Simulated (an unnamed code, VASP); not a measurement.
One calculation of ReS, two programs

File INCAR:

```
PREC = Accurate ; ENCUT = 520
EDIFF = 1E-6 ; ISMEAR = 0
SIGMA = 0.1 ; LREAL = F
LASPH = T ; NELM = 150
ALGO = Fast ; ISIF = 2
LWAVE = F ; LCHARG = F
ISPIN = 2 ; MAGMOM = 3.5 0
LORBIT = 11 ; LMAXMIX = 4
GGA = PE ; NBANDS = 18
```

Contents of KPOINTS:

```
regular mesh
0
Gamma
  14 14 14
```

Contents of POSCAR:

```
ReS
1.0
    2.9755249437      0.0000000000      0.0000000000
    0.0000000000      2.9755249437      0.0000000000
    0.0000000000      0.0000000000      2.9755249437
Re S
1 1
Direct
    0.0000000000      0.0000000000      0.0000000000
    0.5000000000      0.5000000000      0.5000000000
```

Input for the unnamed code:

```yaml
crystal:
  lattice:
    - [2.9755249437, 0.0, 0.0]
    - [0.0, 2.9755249437, 0.0]
    - [0.0, 0.0, 2.9755249437]
  atoms:
    - { symbol: Re, position: [0.0, 0.0, 0.0], spin: 3.5 }
    - { symbol: S, position: [0.5, 0.5, 0.5] }
basis:
  ecutwfc: 420
kpoints:
  mp_grid: { grid: [14, 14, 14] }
hamiltonian:
  xc: pbe
scf:
  occupations: { method: gaussian, width: 0.1 }
  lower_state_search: "off"
output:
  forces: true
  stress: true
  eigenvalues: true
  populations: true
magnetization:
  spin_polarized: true
```

Alike in both runs: task single point; functional PBE; k mesh 14 × 14 × 14; occupations gaussian, width 0.1 eV; collinear spin.

```csv
,VASP,unnamed code
version,VASP 6.6.1,unnamed code
potentials or method,"VASP PAW PBE potentials, release 64 (Re, S)","scalar-relativistic, plane waves, PAW"
plane-wave cutoff (eV),520,420
valence electrons in the cell,13,21
```

|  | VASP | unnamed code | unnamed code less VASP |
| --- | --- | --- | --- |
| gap on the k mesh at the Fermi level (eV) | none | none | - |
| pressure (GPa) | 0.9 | 0.0 | -0.86 |
| net moment per atom (μB) | 0.00 | 0.00 | 0.000 |

A gap of «none» marks a metal or a gap that the smearing closes. VASP's potentials hold 13 valence electrons a cell and the unnamed code's 21, so a difference there can come from the potentials and not from the codes. The unnamed code's warnings: seeded moment not kept.

Neither program's run includes spin-orbit coupling.

Run times:

- unnamed code: 27 s of wall time on 1 thread of an Intel Xeon at 2.5 GHz (Skylake/Cascade Lake), started by `dft run input.yaml --threads 1 --pin off --max-ram 2560MiB --backend cpu --events-out ev --progress --plain --runs-dir out`.

Each time is that of a single run on a shared host, so it is rough. A run may also have computed things that aren't shown. The unnamed code was a development build. These times show the scale of the cost.
